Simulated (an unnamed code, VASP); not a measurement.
Br in VASP and in the unnamed code

```
Br
1.0
    -1.41946    1.41946    3.57856
     1.41946   -1.41946    3.57856
     1.41946    1.41946   -3.57856
Br
1
Direct
  0.00000 0.00000 0.00000
```

Alike in both runs: task single point; functional PBEsol; k mesh 10 × 10 × 10; occupations fermi-dirac, width 0.15 eV; no spin polarisation.

|  | VASP | unnamed code |
| --- | --- | --- |
| version | VASP 6.6.1 | unnamed code |
| potentials or method | VASP PAW PBE potentials, release 64 (Br), cutoff 500 eV | plane waves, PAW |
| valence electrons in the cell | 7 | 7 |

|  | VASP | unnamed code | unnamed code less VASP |
| --- | --- | --- | --- |
| pressure (GPa) | -0.7 | -0.7 | -0.03 |
| traceless stress, the component that is largest in VASP (GPa) | 0.83 | 0.87 | +0.037 |

VASP's potentials were made for PBE, not for PBEsol.
